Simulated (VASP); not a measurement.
# Nb3Si2O (Pmc2_1) in VASP: single point with PBE

Aim: the single point of Nb3Si2O with PBE.

All numbers are computed with VASP 6.6.1; they aren't measurements. Logs are shortened: lines on timing, memory, paths and dates and some standing lists are left out, and cuts for length are marked.

**1. The cell of the first run**

The structure is orthorhombic, space group Pmc2_1 (No. 26). The conventional cell has a = 3.431 Å, b = 6.873 Å, c = 7.532 Å, α = 90.00°, β = 90.00°, γ = 90.00°. Nb (site symmetry m) has 2 O at 2.05 Å and 3 Si at 2.65 to 2.66 Å within 2.7 Å. Nb (site symmetry m) has 1 O at 2.09 Å and 6 Si at 2.67 to 2.73 Å within 2.8 Å. Within 2.9 Å of Nb (site symmetry m) lie 1 O at 2.07 Å and 6 Si at 2.64 to 2.82 Å. Si (site symmetry m) has 3 Si at 2.57 to 3.43 Å and 8 Nb at 2.64 to 3.47 Å and 4 O at 2.91 to 3.20 Å within 3.5 Å. Within 3.5 Å of Si (site symmetry m) lie 3 Si at 2.57 to 3.43 Å and 8 Nb at 2.65 to 2.82 Å and 2 O at 3.25 Å. O (site symmetry m) has 4 Nb at 2.05 to 2.09 Å within 2.7 Å.

**2. Single point, PBE**

INCAR

```
SYSTEM = Nb3Si2O
  ALGO = Normal
  EDIFF = 1E-7
  ENCUT = 520
  GGA = PE
  ISIF = 2
  ISMEAR = 0
  KPAR = 2
  LASPH = .True.
  LCHARG = .False.
  LREAL = .False.
  LWAVE = .False.
  NBANDS = 65
  NELM = 100
  PREC = Accurate
  SIGMA = 0.1
```

KPOINTS

```
k-points
0
Gamma
  10 6 4
  0 0 0
```

POSCAR

```
Nb3Si2O
1.0
    3.4309650105      0.0000000000      0.0000000000
    0.0000000000      6.8727843942      0.0000000000
    0.0000000000      0.0000000000      7.5316133302
Nb Si O
6 4 2
Direct
    0.5000000000      0.2247002685      0.4494997414
    0.0000000000      0.4229531275      0.1522518514
    0.5000000000      0.7752997315      0.9494997414
    0.0000000000      0.1143570181      0.8179350748
    0.0000000000      0.5770468725      0.6522518514
    0.0000000000      0.8856429819      0.3179350748
    0.5000000000      0.3973320961      0.8821325120
    0.5000000000      0.1191412039      0.1105248836
    0.5000000000      0.8808587961      0.6105248836
    0.5000000000      0.6026679039      0.3821325120
    0.0000000000      0.2814198970      0.5888819484
    0.0000000000      0.7185801030      0.0888819484
```

Potentials or basis: VASP PAW PBE potentials, release 64 (Nb_sv, Si, O).

Launch:

```sh
> cat potpaw_PBE.64/Nb_sv/POTCAR potpaw_PBE.64/Si/POTCAR potpaw_PBE.64/O/POTCAR > POTCAR
> mpirun -np 2 vasp_std > vasp.out
```

OUTCAR:

```text
SYSTEM = Nb3Si2O
   EDIFF = 1E-7
   ENCUT = 520
   GGA = PE
   ISIF = 2
   ISMEAR = 0
   LASPH = .True.
   LREAL = .False.
   NELM = 100
   PREC = Accurate

 ion  position               nearest neighbor table
   1  0.500  0.225  0.449-  11 2.05  11 2.05  10 2.65   8 2.65   9 2.66
   2  0.000  0.423  0.152-  12 2.09   7 2.67   7 2.67   8 2.72   8 2.72  10 2.73  10 2.73
   3  0.500  0.775  0.949-  12 2.05  12 2.05   7 2.65   9 2.65   8 2.66
   4  0.000  0.114  0.818-  11 2.07   7 2.64   7 2.64   8 2.79   8 2.79   9 2.82   9 2.82
   5  0.000  0.577  0.652-  11 2.09  10 2.67  10 2.67   9 2.72   9 2.72   7 2.73   7 2.73
   6  0.000  0.886  0.318-  12 2.07  10 2.64  10 2.64   9 2.79   9 2.79   8 2.82   8 2.82
   7  0.500  0.397  0.882-   8 2.57   4 2.64   4 2.64   3 2.65   2 2.67   2 2.67   5 2.73   5 2.73

   8  0.500  0.119  0.111-   7 2.57   1 2.65   3 2.66   2 2.72   2 2.72   4 2.79   4 2.79   6 2.82
                             6 2.82
   9  0.500  0.881  0.611-  10 2.57   3 2.65   1 2.66   5 2.72   5 2.72   6 2.79   6 2.79   4 2.82
                             4 2.82
  10  0.500  0.603  0.382-   9 2.57   6 2.64   6 2.64   1 2.65   5 2.67   5 2.67   2 2.73   2 2.73

  11  0.000  0.281  0.589-   1 2.05   1 2.05   4 2.07   5 2.09
  12  0.000  0.719  0.089-   3 2.05   3 2.05   6 2.07   2 2.09

  LATTYP: Found a simple orthorhombic cell.
 ALAT       =     3.4309650105
 B/A-ratio  =     2.0031636502
 C/A-ratio  =     2.1951880323

  Lattice vectors:

 A1 = (   3.4309650105,   0.0000000000,   0.0000000000)
 A2 = (   0.0000000000,   6.8727843942,   0.0000000000)
 A3 = (   0.0000000000,   0.0000000000,   7.5316133302)

Analysis of symmetry for initial positions (statically):
=====================================================================
 Subroutine PRICEL returns:
 Original cell was already a primitive cell.

 Routine SETGRP: Setting up the symmetry group for a
 simple orthorhombic supercell.

 Subroutine GETGRP returns: Found  4 space group operations
 (whereof  2 operations were pure point group operations)
 out of a pool of  8 trial point group operations.

The static configuration has the point symmetry C_1h.
 The point group associated with its full space group is C_2v.

Analysis of symmetry for dynamics (positions and initial velocities):
=====================================================================
 Subroutine PRICEL returns:
 Original cell was already a primitive cell.

 Routine SETGRP: Setting up the symmetry group for a
 simple orthorhombic supercell.

 Subroutine GETGRP returns: Found  4 space group operations
 (whereof  2 operations were pure point group operations)
 out of a pool of  8 trial point group operations.

The dynamic configuration has the point symmetry C_1h.
 The point group associated with its full space group is C_2v.

 Subroutine INISYM returns: Found  4 space group operations
 (whereof  2 operations are pure point group operations),
 and found     1 'primitive' translations

----------------------------------------------------------------------------------------

                                     Primitive cell

  volume of cell :     177.5976

  direct lattice vectors                    reciprocal lattice vectors
     3.430965011  0.000000000  0.000000000     0.291463188  0.000000000  0.000000000
     0.000000000  6.872784394  0.000000000     0.000000000  0.145501436  0.000000000
     0.000000000  0.000000000  7.531613330     0.000000000  0.000000000  0.132773678

  length of vectors
     3.430965011  6.872784394  7.531613330     0.291463188  0.145501436  0.132773678

  position of ions in fractional coordinates (direct lattice)
     0.500000000  0.224700269  0.449499741
     0.000000000  0.422953128  0.152251851
     0.500000000  0.775299731  0.949499741
     0.000000000  0.114357018  0.817935075
     0.000000000  0.577046872  0.652251851
     0.000000000  0.885642982  0.317935075
     0.500000000  0.397332096  0.882132512
     0.500000000  0.119141204  0.110524884
     0.500000000  0.880858796  0.610524884
     0.500000000  0.602667904  0.382132512
     0.000000000  0.281419897  0.588881948
     0.000000000  0.718580103  0.088881948

  ion indices of the primitive-cell ions
   primitive index   ion index
                 1           1
                 2           2
                 3           3
                 4           4
                 5           5
                 6           6
                 7           7
                 8           8
                 9           9
                10          10
                11          11
                12          12

----------------------------------------------------------------------------------------

 KPOINTS: k-points

Automatic generation of k-mesh.
 Grid dimensions read from file:
 generate k-points for:   10    6    4

 Generating k-lattice:

  Cartesian coordinates                     Fractional coordinates (reciprocal lattice)
     0.029146319  0.000000000  0.000000000     0.100000000  0.000000000  0.000000000
     0.000000000  0.024250239  0.000000000     0.000000000  0.166666667  0.000000000
     0.000000000  0.000000000  0.033193419     0.000000000  0.000000000  0.250000000

  Length of vectors
     0.029146319  0.024250239  0.033193419

  Shift w.r.t. Gamma in fractional coordinates (k-lattice)
     0.000000000  0.000000000  0.000000000

 Subroutine IBZKPT returns following result:
 ===========================================

 Found     72 irreducible k-points:

 Following reciprocal coordinates:
            Coordinates               Weight
  0.000000  0.000000  0.000000      1.000000
  0.100000  0.000000  0.000000      2.000000
  0.200000  0.000000  0.000000      2.000000
  0.300000  0.000000  0.000000      2.000000
  0.400000  0.000000  0.000000      2.000000
  0.500000  0.000000  0.000000      1.000000
[... 16 lines left out ...]
  0.400000  0.500000  0.000000      2.000000
  0.500000  0.500000  0.000000      1.000000
 [... further k-points ...]
   k-points           NKPTS =     72   k-points in BZ     NKDIM =     72   number of bands    NBANDS=     65
   number of dos      NEDOS =    301   number of ions     NIONS =     12
   total plane-waves  NPLWV =  84672
   dimension x,y,z NGX =    28 NGY =   54 NGZ =   56
   dimension x,y,z NGXF=    56 NGYF=  108 NGZF=  112
   ions per type =               6   4   2
   NGX,Y,Z   is equivalent  to a cutoff of  13.57, 13.06, 12.36 a.u.
   NGXF,Y,Z  is equivalent  to a cutoff of  27.13, 26.12, 24.72 a.u.
 SYSTEM =  Nb3Si2O
   PREC   = accura    normal or accurate (medium, high low for compatibility)
   ISTART =      0    job   : 0-new  1-cont  2-samecut
   ICHARG =      2    charge: 1-file 2-atom 10-const
   ISPIN  =      1    spin polarized calculation?
   LNONCOLLINEAR =      F non collinear calculations
   LSORBIT =      F    spin-orbit coupling
   LASPH  =      T    aspherical Exc in radial PAW
   ENCUT  =  520.0 eV  38.22 Ry    6.18 a.u.   6.38 12.78 14.00*2*pi/ulx,y,z
   NELM   =    100;   NELMIN=  2; NELMDL= -5     # of ELM steps
   EDIFF  = 0.1E-06   stopping-criterion for ELM
   LREAL  =      F    real-space projection
   EDIFFG = 0.1E-05   stopping-criterion for IOM
   NSW    =      0    number of steps for IOM
   IBRION =     -1    ionic relax: 0-MD 1-quasi-New 2-CG
   NFREE  =      0    steps in history (QN), initial steepest desc. (CG)
   ISIF   =      2    stress and relaxation
   ISYM   =      2    0-nonsym 1-usesym 2-fastsym
   POTIM  = 0.5000    time-step for ionic-motion
   TEBEG  =    0.0;   TEEND  =   0.0 temperature during run
   PSTRESS=    0.0 pullay stress
   NELECT =     106.0000    total number of electrons
   NUPDOWN=      -1.0000    fix difference up-down
   EMIN   =  10.00;   EMAX   =-10.00  energy-range for DOS
   EFERMI =   0.00;   METHOD = LEGACY
   ISMEAR =     0;   SIGMA  =   0.10  broadening in eV -4-tet -1-fermi 0-gaus
   EFERMI_NEDOS =   21; number of points for ismear=-14 and -15
   IALGO  =     38    algorithm
   IMIX   =      4    mixing-type and parameters
     AMIX     =   0.40;   BMIX     =  1.00
     AMIX_MAG =   1.60;   BMIX_MAG =  1.00
  volume/ion in A,a.u.               =      14.80        99.87
  Fermi-wavevector in a.u.,A,eV,Ry     =   1.378366  2.604733 25.849598  1.899892
  Thomas-Fermi vector in A             =   2.503434
   LORBIT       =      0    0 simple, 1 ext, 2 COOP (PROOUT), +10 PAW based schemes
   GGA     = PE    functional components
   LHFCALC =     F    Hartree Fock is set to
   AEXX    =    0.0000 exact exchange contribution
   IVDW    =     0    specifies the selected vdW correction
   LEPSILON=     F    determine dielectric tensor
   LRPA    =     F    only Hartree local field effects (RPA)
 non-spin polarized calculation
 Gauss-broadening in eV      SIGMA  =   0.10
  energy-cutoff  :      520.00
  volume of cell :      177.60
 maximum number of plane-waves:      4820
 NGX is ok and might be reduce to    28

 number of electron     105.9999986 magnetization

 Free energy of the ion-electron system (eV)
  ---------------------------------------------------
  ext. energy  EPLUGINS =         0.00000000
  ---------------------------------------------------
  free energy    TOTEN  =      -103.89191085 eV

  energy without entropy =     -103.85854285  energy(sigma->0) =     -103.87522685

 E-fermi :  11.0734     XC(G=0): -12.0743

 val. band max:       11.0725069756   @ k =   0.3000   0.5000   0.2500
 cond. band min:      11.0816563892   @ k =   0.0000   0.3333   0.5000
 fundamental gap:      0.0091494136
 Fermi energy:        11.0734463099

 k-point     1 :       0.0000    0.0000    0.0000
  band No.  band energies     occupation
      1     -44.2969      2.00000
      2     -44.2715      2.00000
      3     -44.2468      2.00000
      4     -44.2315      2.00000
      5     -44.1594      2.00000
      6     -44.1522      2.00000
[... 1621 lines left out ...]
     64      13.7542      0.00000
     65      13.7829      0.00000

 [... further k-points ...]

------------------------ aborting loop because EDIFF is reached ----------------------------------------

  FORCE on cell =-STRESS in cart. coord.  units (eV):
  Direction    XX          YY          ZZ          XY          YZ          ZX
  --------------------------------------------------------------------------------------
  -------------------------------------------------------------------------------------
  Total       -0.3409138     -0.3102291     -0.3147113      0.0000000      0.0000000      0.0000000
  in kB       -3.0755170     -2.7986984     -2.8391338      0.0000000      0.0000000      0.0000000
  external PRESSURE =      -2.9044497 kB  Pullay stress =       0.0000000 kB

 VOLUME and BASIS-vectors are now :
 -----------------------------------------------------------------------------
  energy-cutoff  :      520.00
  volume of cell :      177.60
      direct lattice vectors                 reciprocal lattice vectors
     3.430965011  0.000000000  0.000000000     0.291463188  0.000000000  0.000000000
     0.000000000  6.872784394  0.000000000     0.000000000  0.145501436  0.000000000
     0.000000000  0.000000000  7.531613330     0.000000000  0.000000000  0.132773678

 POSITION                                       TOTAL-FORCE (eV/Angst)
 -----------------------------------------------------------------------------------
      1.71548      1.54432      3.38546         0.000000      0.002673      0.000278
      0.00000      2.90687      1.14670         0.000000      0.000918     -0.002286
      1.71548      5.32847      7.15126         0.000000     -0.002673      0.000278
      0.00000      0.78595      6.16037         0.000000      0.007479      0.001510
      0.00000      3.96592      4.91251         0.000000     -0.000918     -0.002286
      0.00000      6.08683      2.39456         0.000000     -0.007479      0.001510
      1.71548      2.73078      6.64388         0.000000      0.000619      0.001721
      1.71548      0.81883      0.83243         0.000000     -0.001349     -0.001256
      1.71548      6.05395      4.59824         0.000000      0.001349     -0.001256
      1.71548      4.14201      2.87807         0.000000     -0.000619      0.001721
      0.00000      1.93414      4.43523         0.000000     -0.005444      0.000033
      0.00000      4.93865      0.66942         0.000000      0.005444      0.000033
 -----------------------------------------------------------------------------------
    total drift:                               -0.000000      0.000000     -0.000345

  FREE ENERGIE OF THE ION-ELECTRON SYSTEM (eV)
  ---------------------------------------------------
  free  energy   TOTEN  =      -103.8919108535 eV

  energy  without entropy=     -103.8585428504  energy(sigma->0) =     -103.87522685
```

Run time: 9.5 min. Hardware: 2 MPI ranks of Intel Xeon Platinum 8488C (Sapphire Rapids), shared host; peak memory 0.68 GiB.

Results:

- Free energy: -103.8919 eV
- Pressure: -0.3 GPa
- Largest force: 0.008 eV/Å
- Band gap on the k mesh: zero (bands 53 and 54 overlap by 0.75 eV)

Forces in eV/Å, atoms in the order of the input:
```
Nb   0.000  0.003  0.000
Nb   0.000  0.001 -0.002
Nb   0.000 -0.003  0.000
Nb   0.000  0.007  0.002
Nb   0.000 -0.001 -0.002
Nb   0.000 -0.007  0.002
Si   0.000  0.001  0.002
Si   0.000 -0.001 -0.001
Si   0.000  0.001 -0.001
Si   0.000 -0.001  0.002
O    0.000 -0.005  0.000
O    0.000  0.005  0.000
```

Levels at points of the mesh, in eV from the Fermi level:
```csv
k point,band 51,band 52,band 53,band 54,band 55,band 56
"(0.00, 0.00, 0.00)",-0.44,-0.10,0.06,0.26,0.27,0.71
"(0.50, 0.00, 0.00)",-1.09,-0.79,-0.54,-0.36,-0.12,1.02
"(0.00, 0.50, 0.00)",-0.65,-0.42,-0.31,-0.25,0.37,0.39
"(0.50, 0.50, 0.00)",-1.52,-0.32,0.39,0.40,0.71,0.93
"(0.00, 0.00, 0.50)",-0.25,-0.25,0.07,0.07,0.35,0.35
"(0.50, 0.00, 0.50)",-0.61,-0.61,0.25,0.25,0.75,0.75
"(0.00, 0.50, 0.50)",-0.41,-0.41,-0.27,-0.27,-0.02,-0.02
"(0.50, 0.50, 0.50)",-0.89,-0.89,0.39,0.39,1.27,1.27
```
